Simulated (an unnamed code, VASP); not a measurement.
## Two plane-wave programs on Ni

```
Ni
1.0
     2.52507    0.00000    0.00000
    -1.26254    2.18678    0.00000
     0.00000    0.00000    8.28006
Ni
4
Cartesian
  -1.2625 2.1868 0.0000
  -1.2625 2.1868 4.1400
  0.0000 1.4579 2.0700
  1.2625 0.7289 6.2100
```

Alike in both runs: task single point; functional BLYP; k mesh 16 × 16 × 5; occupations fermi-dirac, width 0.1 eV; no spin polarisation.

|  | VASP | unnamed code |
| --- | --- | --- |
| version | VASP 6.6.1 | unnamed code |
| potentials or method | VASP PAW PBE potentials, release 64 (Ni) | plane waves (420 eV) with PAW, scalar-relativistic |
| plane-wave cutoff (eV) | 520 | 420 |
| valence electrons in the cell | 40 | 72 |

|  | VASP | unnamed code | unnamed code less VASP |
| --- | --- | --- | --- |
| pressure (GPa) | 0.3 | 0.0 | -0.25 |
| traceless stress, the component that is largest in VASP (GPa) | -0.06 | -0.02 | +0.037 |

VASP's potentials were made for PBE, not for BLYP. VASP's potentials hold 40 valence electrons a cell and the unnamed code's 72, so a difference there can come from the potentials and not from the codes.

How long it took:

|  | VASP | unnamed code |
| --- | --- | --- |
| wall time | not given | 6.2 s |
| run on | 1 core | 2 threads |
| processor | Intel Xeon 6975P-C (Granite Rapids) | AMD EPYC 7R43 (Zen 3) |
| launch command | `mpirun -np 1 vasp_std > vasp.out` | `dft run input.yaml --threads 2 --pin off --max-ram 5120MiB --backend cpu --events-out ev --progress --plain --runs-dir out` |

Each run was timed once on a shared host, so it is rough. A run may also have computed things that aren't shown. The unnamed code was a development build. These times show the scale of the cost.
